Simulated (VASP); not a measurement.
# La (P6_3/mmc) in VASP: notebook

The runs below take La through single point, with LDA.

All numbers are computed with VASP 6.6.1; they aren't measurements. Logs are shortened: lines on timing, memory, paths and dates and some standing lists are left out, and cuts for length are marked.

## (1) The cell of the first run

It takes space group P6_3/mmc (No. 194, hexagonal). Conventional cell: a = 2.978 Å, b = 2.978 Å, c = 5.108 Å, α = 90.00°, β = 90.00°, γ = 120.00°. Within 3.9 Å of La (site symmetry -6m2) lie 12 La at 2.98 to 3.08 Å.

## (2) Single point, LDA

Contents of INCAR:

```
SYSTEM = La
PREC     = Accurate       ! precision mode
ENCUT    = 520            ! plane-wave cutoff, eV
EDIFF    = 1E-6           ! SCF threshold, eV
ISMEAR   = -1             ! smearing method
SIGMA    = 0.08           ! smearing width, eV
LREAL    = .FALSE.        ! projectors in reciprocal space
LASPH    = .TRUE.         ! aspherical terms in the spheres
NELM     = 80             ! most SCF steps
ALGO     = Normal         ! electronic algorithm
ISIF     = 2              ! what is computed and relaxed
LWAVE    = .FALSE.        ! write WAVECAR
LCHARG   = .FALSE.        ! write CHGCAR
GGA      = CA             ! functional
NBANDS   = 18             ! bands
```

Contents of KPOINTS:

```
regular mesh
0
G
  12 12 7
  0 0 0
```

Contents of POSCAR:

```
La
1.0
    2.9775938241      0.0000000000      0.0000000000
   -1.4887969121      2.5786718938      0.0000000000
    0.0000000000      0.0000000000      5.1077790476
La
2
Direct
    0.3333333333      0.6666666667      0.2500000000
    0.6666666667      0.3333333333      0.7500000000
```

Potentials or basis: VASP PAW LDA potentials, release 64 (La).

Run with:

```
cat potpaw_LDA.64/La/POTCAR > POTCAR
mpirun -np 1 vasp_std > vasp.out
```

OUTCAR:

```text
SYSTEM = La
   PREC = Accurate
   ENCUT = 520
   EDIFF = 1E-6
   ISMEAR = -1
   LREAL = .FALSE.
   LASPH = .TRUE.
   NELM = 80
   ISIF = 2
   GGA = CA

 ion  position               nearest neighbor table
   1  0.333  0.667  0.250-   2 3.08   2 3.08   2 3.08   2 3.08   2 3.08   2 3.08
   2  0.667  0.333  0.750-   1 3.08   1 3.08   1 3.08   1 3.08   1 3.08   1 3.08

  LATTYP: Found a hexagonal cell.
 ALAT       =     2.9775938241
 C/A-ratio  =     1.7154049039

  Lattice vectors:

 A1 = (   2.9775938241,   0.0000000000,   0.0000000000)
 A2 = (  -1.4887969121,   2.5786718938,   0.0000000000)
 A3 = (   0.0000000000,   0.0000000000,   5.1077790476)

Analysis of symmetry for initial positions (statically):
=====================================================================
 Subroutine PRICEL returns:
 Original cell was already a primitive cell.

 Routine SETGRP: Setting up the symmetry group for a
 hexagonal supercell.

 Subroutine GETGRP returns: Found 24 space group operations
 (whereof 12 operations were pure point group operations)
 out of a pool of 24 trial point group operations.

The static configuration has the point symmetry D_3d.
 The point group associated with its full space group is D_6h.

Analysis of symmetry for dynamics (positions and initial velocities):
=====================================================================
 Subroutine PRICEL returns:
 Original cell was already a primitive cell.

 Routine SETGRP: Setting up the symmetry group for a
 hexagonal supercell.

 Subroutine GETGRP returns: Found 24 space group operations
 (whereof 12 operations were pure point group operations)
 out of a pool of 24 trial point group operations.

The dynamic configuration has the point symmetry D_3d.
 The point group associated with its full space group is D_6h.

 Subroutine INISYM returns: Found 24 space group operations
 (whereof 12 operations are pure point group operations),
 and found     1 'primitive' translations

----------------------------------------------------------------------------------------

                                     Primitive cell

  volume of cell :      39.2187

  direct lattice vectors                    reciprocal lattice vectors
     2.977593824  0.000000000  0.000000000     0.335841642  0.193898263  0.000000000
    -1.488796912  2.578671894  0.000000000     0.000000000  0.387796525  0.000000000
     0.000000000  0.000000000  5.107779048     0.000000000  0.000000000  0.195779808

  length of vectors
     2.977593824  2.977593824  5.107779048     0.387796525  0.387796525  0.195779808

  position of ions in fractional coordinates (direct lattice)
     0.333333333  0.666666667  0.250000000
     0.666666667  0.333333333  0.750000000

  ion indices of the primitive-cell ions
   primitive index   ion index
                 1           1
                 2           2

----------------------------------------------------------------------------------------

 KPOINTS: regular mesh

Automatic generation of k-mesh.
 Grid dimensions read from file:
 generate k-points for:   12   12    7

 Generating k-lattice:

  Cartesian coordinates                     Fractional coordinates (reciprocal lattice)
     0.027986804  0.016158189  0.000000000     0.083333333  0.000000000  0.000000000
     0.000000000  0.032316377  0.000000000     0.000000000  0.083333333  0.000000000
     0.000000000  0.000000000  0.027968544     0.000000000  0.000000000  0.142857143

  Length of vectors
     0.032316377  0.032316377  0.027968544

  Shift w.r.t. Gamma in fractional coordinates (k-lattice)
     0.000000000  0.000000000  0.000000000

 Subroutine IBZKPT returns following result:
 ===========================================

 Found     76 irreducible k-points:

 Following reciprocal coordinates:
            Coordinates               Weight
  0.000000  0.000000  0.000000      1.000000
  0.083333 -0.000000  0.000000      6.000000
  0.166667 -0.000000  0.000000      6.000000
  0.250000 -0.000000  0.000000      6.000000
  0.333333 -0.000000  0.000000      6.000000
  0.416667 -0.000000  0.000000      6.000000
[... 16 lines left out ...]
  0.250000 -0.000000  0.142857     12.000000
  0.333333 -0.000000  0.142857     12.000000
 [... further k-points ...]
   k-points           NKPTS =     76   k-points in BZ     NKDIM =     76   number of bands    NBANDS=     18
   number of dos      NEDOS =    301   number of ions     NIONS =      2
   total plane-waves  NPLWV =  23040
   dimension x,y,z NGX =    24 NGY =   24 NGZ =   40
   dimension x,y,z NGXF=    48 NGYF=   48 NGZF=   80
   ions per type =               2
   NGX,Y,Z   is equivalent  to a cutoff of  13.40, 13.40, 13.02 a.u.
   NGXF,Y,Z  is equivalent  to a cutoff of  26.80, 26.80, 26.04 a.u.
 SYSTEM =  La
   PREC   = accura    normal or accurate (medium, high low for compatibility)
   ISTART =      0    job   : 0-new  1-cont  2-samecut
   ICHARG =      2    charge: 1-file 2-atom 10-const
   ISPIN  =      1    spin polarized calculation?
   LNONCOLLINEAR =      F non collinear calculations
   LSORBIT =      F    spin-orbit coupling
   LASPH  =      T    aspherical Exc in radial PAW
   ENCUT  =  520.0 eV  38.22 Ry    6.18 a.u.   5.54  5.54  9.50*2*pi/ulx,y,z
   NELM   =     80;   NELMIN=  2; NELMDL= -5     # of ELM steps
   EDIFF  = 0.1E-05   stopping-criterion for ELM
   LREAL  =      F    real-space projection
   EDIFFG = 0.1E-04   stopping-criterion for IOM
   NSW    =      0    number of steps for IOM
   IBRION =     -1    ionic relax: 0-MD 1-quasi-New 2-CG
   NFREE  =      0    steps in history (QN), initial steepest desc. (CG)
   ISIF   =      2    stress and relaxation
   ISYM   =      2    0-nonsym 1-usesym 2-fastsym
   POTIM  = 0.5000    time-step for ionic-motion
   TEBEG  =    0.0;   TEEND  =   0.0 temperature during run
   PSTRESS=    0.0 pullay stress
   NELECT =      22.0000    total number of electrons
   NUPDOWN=      -1.0000    fix difference up-down
   EMIN   =  10.00;   EMAX   =-10.00  energy-range for DOS
   EFERMI =   0.00;   METHOD = LEGACY
   ISMEAR =    -1;   SIGMA  =   0.08  broadening in eV -4-tet -1-fermi 0-gaus
   EFERMI_NEDOS =   21; number of points for ismear=-14 and -15
   IALGO  =     38    algorithm
   IMIX   =      4    mixing-type and parameters
     AMIX     =   0.40;   BMIX     =  1.00
     AMIX_MAG =   1.60;   BMIX_MAG =  1.00
  volume/ion in A,a.u.               =      19.61       132.33
  Fermi-wavevector in a.u.,A,eV,Ry     =   1.350158  2.551428 24.802413  1.822926
  Thomas-Fermi vector in A             =   2.477685
   LORBIT       =      0    0 simple, 1 ext, 2 COOP (PROOUT), +10 PAW based schemes
   GGA     = CA    functional components
   LHFCALC =     F    Hartree Fock is set to
   AEXX    =    0.0000 exact exchange contribution
   IVDW    =     0    specifies the selected vdW correction
   LEPSILON=     F    determine dielectric tensor
   LRPA    =     F    only Hartree local field effects (RPA)
 non-spin polarized calculation
  energy-cutoff  :      520.00
  volume of cell :       39.22
 maximum number of plane-waves:      1080
 NGX is ok and might be reduce to    24
   NGX = 11   NGY = 11   NGZ = 19

 number of electron      21.9999999 magnetization

 Free energy of the ion-electron system (eV)
  ---------------------------------------------------
  ext. energy  EPLUGINS =         0.00000000
  ---------------------------------------------------
  free energy    TOTEN  =        -9.34658966 eV

  energy without entropy =       -9.30561720  energy(sigma->0) =       -9.32610343

 E-fermi :  15.9508     XC(G=0): -12.6531

 val. band max:       15.9365640741   @ k =   0.1667  -0.0000   0.1429
 cond. band min:      15.9552466063   @ k =   0.3333   0.0833   0.1429
 fundamental gap:      0.0186825322
 Fermi energy:        15.9507718218

 k-point     1 :       0.0000    0.0000    0.0000
  band No.  band energies     occupation
      1     -17.6572      2.00000
      2     -16.1677      2.00000
      3      -3.6537      2.00000
      4       2.3727      2.00000
      5       2.3727      2.00000
      6       2.5567      2.00000
[... 10 lines left out ...]
     17      18.3923      0.00000
     18      18.4132      0.00000

 k-point     2 :       0.0833   -0.0000    0.0000
  band No.  band energies     occupation
      1     -17.5670      2.00000
      2     -16.1035      2.00000
      3      -3.5411      2.00000
      4       1.8265      2.00000
      5       2.2123      2.00000
      6       2.5253      2.00000
[... 10 lines left out ...]
     17      18.2811      0.00000
     18      18.4695      0.00000

 k-point     3 :       0.1667   -0.0000    0.0000
  band No.  band energies     occupation
      1     -17.3065      2.00000
      2     -15.9255      2.00000
      3      -3.2106      2.00000
      4       0.5310      2.00000
      5       1.4407      2.00000
      6       1.8267      2.00000
[... 10 lines left out ...]
     17      18.4066      0.00000
     18      18.8325      0.00000

 k-point     4 :       0.2500   -0.0000    0.0000
  band No.  band energies     occupation
      1     -16.9092      2.00000
      2     -15.6791      2.00000
      3      -2.6863      2.00000
      4      -0.9603      2.00000
      5       0.0280      2.00000
      6       1.3748      2.00000
[... 375 lines left out ...]
      4       0.5912      2.00000
      5       1.2341      2.00000
      6       1.8717      2.00000
[... 10 lines left out ...]
     17      18.3593      0.00000
     18      18.7836      0.00000

 k-point    23 :       0.2500   -0.0000    0.1429
  band No.  band energies     occupation
      1     -16.8568      2.00000
      2     -15.7508      2.00000
      3      -2.5506      2.00000
      4      -0.8326      2.00000
      5      -0.1264      2.00000
      6       1.4263      2.00000
[... 10 lines left out ...]
     17      18.8691      0.00000
     18      19.0030      0.00000

 k-point    24 :       0.3333   -0.0000    0.1429
  band No.  band energies     occupation
      1     -16.3958      2.00000
      2     -15.4980      2.00000
      3      -2.5285      2.00000
      4      -1.6053      2.00000
      5      -1.3309      2.00000
      6       1.0332      2.00000
[... 10 lines left out ...]
     17      18.7022      0.00000
     18      18.9515      0.00000

 [... further k-points ...]

------------------------ aborting loop because EDIFF is reached ----------------------------------------

  FORCE on cell =-STRESS in cart. coord.  units (eV):
  Direction    XX          YY          ZZ          XY          YZ          ZX
  --------------------------------------------------------------------------------------
  -------------------------------------------------------------------------------------
  Total        8.5721690      8.5721690      8.5416426     -0.0000000      0.0000000      0.0000000
  in kB      350.1931628    350.1931628    348.9460876     -0.0000000      0.0000000      0.0000000
  external PRESSURE =     349.7774710 kB  Pullay stress =       0.0000000 kB

 VOLUME and BASIS-vectors are now :
 -----------------------------------------------------------------------------
  energy-cutoff  :      520.00
  volume of cell :       39.22
      direct lattice vectors                 reciprocal lattice vectors
     2.977593824  0.000000000  0.000000000     0.335841642  0.193898263  0.000000000
    -1.488796912  2.578671894  0.000000000     0.000000000  0.387796525  0.000000000
     0.000000000  0.000000000  5.107779048     0.000000000  0.000000000  0.195779808

 POSITION                                       TOTAL-FORCE (eV/Angst)
 -----------------------------------------------------------------------------------
     -0.00000      1.71911      1.27694        -0.000000      0.000000      0.000000
      1.48880      0.85956      3.83083         0.000000     -0.000000      0.000000
 -----------------------------------------------------------------------------------
    total drift:                               -0.000000      0.000000     -0.000000

  FREE ENERGIE OF THE ION-ELECTRON SYSTEM (eV)
  ---------------------------------------------------
  free  energy   TOTEN  =        -9.3465896614 eV

  energy  without entropy=       -9.3056172035  energy(sigma->0) =       -9.32610343
```

Run time: 46 s. Hardware: 1 thread of Intel Xeon Platinum 8488C (Sapphire Rapids), shared host; peak memory 0.19 GiB.

What came out:

| Property | Result |
| --- | --- |
| Free energy | -9.3466 eV |
| Pressure | 35.0 GPa |
| Band gap on the k mesh | zero (bands 11 and 12 overlap by 3.10 eV) |

Caveat: the cell stands under pressure; spin-orbit coupling is left out, which moves the levels of the heavy elements.

[end of part 1 of 4]
